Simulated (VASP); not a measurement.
# Cd2SnO3: single point with PBE

Cd2SnO3:

```xyz
6
Lattice="3.7834 0.0000 0.0000 -1.8917 3.2766 0.0000 0.0000 0.0000 8.0227" Properties=species:S:1:pos:R:3 pbc="T T T"
Cd    1.8917    1.0922    2.6125
Cd    1.8917    1.0922    5.4102
Sn    0.0000    0.0000    0.0000
O     0.0000    0.0000    4.0114
O     0.0000    2.1844    0.0000
O     0.0000    2.1844    4.0114
```

The cell was generated, and may not be a known phase.

```
Program                : VASP 6.6.1
Task                   : single point
Functional             : PBE
Potentials or basis    : VASP PAW PBE potentials, release 64 (Cd, Sn_d, O)
Cutoff                 : 520 eV
k mesh                 : 6 × 6 × 2
Occupations            : gaussian, width 0.1 eV
Spin                   : no spin polarisation
Dipole correction      : no
Further INCAR settings : ALGO = Normal; EDIFF = 1e-07; NBANDS = 37
```

- Pressure: 0.3 GPa
- Largest force: 0.084 eV/Å
- Band gap on the k mesh: zero (bands 28 and 29 overlap by 1.14 eV)

Forces on the atoms (eV/Å):
```
Cd   0.000  0.000 -0.084
Cd   0.000  0.000  0.084
Sn   0.000  0.000  0.000
O    0.000  0.000  0.000
O    0.000  0.000  0.000
O    0.000  0.000  0.000
```

Levels at points of the mesh, in eV from the Fermi level:
| k point | band 25 | band 26 | band 27 | band 28 | band 29 | band 30 | band 31 | band 32 |
| --- | --- | --- | --- | --- | --- | --- | --- | --- |
| (0.00, 0.00, 0.00) | -3.59 | -1.09 | -0.97 | -0.79 | -0.79 | 0.12 | 4.88 | 4.88 |
| (0.50, 0.00, 0.00) | -2.19 | -1.51 | -0.77 | -0.22 | 0.40 | 0.41 | 2.24 | 3.71 |
| (0.00, 0.00, 0.50) | -3.59 | -1.43 | -1.08 | -0.78 | -0.78 | 1.81 | 2.47 | 4.86 |
| (0.50, 0.00, 0.50) | -2.18 | -1.16 | -1.00 | -0.37 | 0.39 | 0.40 | 1.88 | 4.58 |

Wall time 110 s on 1 thread of AMD EPYC 7R13 Processor (Zen 3) (shared host), peak memory 0.18 GiB.

Caveat: the k points lie up to 0.39 Å⁻¹ apart, too coarse for converged energies and pressures of a metal; spin-orbit coupling is left out, which moves the levels of the heavy elements.
